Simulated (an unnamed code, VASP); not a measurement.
## Two plane-wave programs on SnSe2

```xyz
3
Lattice="4.0320 0.0000 0.0000 -2.0160 3.4918 0.0000 0.0000 0.0000 5.6854" Properties=species:S:1:pos:R:3 pbc="T T T"
Sn    0.0000    0.0000    0.0000
Se    0.0000    2.3279    1.5074
Se    2.0160    1.1639    4.1780
```

Alike in both runs: task single point; functional PBE; dispersion D3(BJ); k mesh 12 × 12 × 6; occupations gaussian, width 0.03 eV; no spin polarisation.

```csv
,VASP,unnamed code
version,VASP 6.6.1,unnamed code
potentials or method,"VASP PAW PBE potentials, release 64 (Sn_d, Se)","scalar-relativistic, plane waves, PAW"
plane-wave cutoff (eV),500,420
valence electrons in the cell,26,46
```

```tsv
	VASP	unnamed code	unnamed code less VASP
gap on the k mesh at the Fermi level (eV)	none	none	-
pressure (GPa)	-2.5	-2.5	-0.06
traceless stress, the component that is largest in VASP (GPa)	3.02	3.03	+0.014
rms of the force components (eV/Å)	0.100	0.095	-0.0049
```

Atom by atom the forces differ by 0.005 eV/Å (rms over components). A gap of «none» marks a metal or a gap that the smearing closes. VASP's potentials hold 26 valence electrons a cell and the unnamed code's 46, so a difference there can come from the potentials and not from the codes.

Cost of the runs:

|  | VASP | unnamed code |
| --- | --- | --- |
| wall time | not given | 5 s |
| run on | 1 core | 1 thread |
| processor | Intel Xeon 6975P-C (Granite Rapids) | Intel Xeon 6975P-C (Granite Rapids) |
| launch command | `mpirun -np 1 vasp_std > vasp.out` | `dft run input.yaml --threads 1 --pin off --max-ram 2048MiB --backend cpu --events-out ev --progress --plain --runs-dir out` |

Each run was timed once on a shared host, so it is rough. A run may also have computed things that aren't shown. The unnamed code was a development build. These times show the scale of the cost.
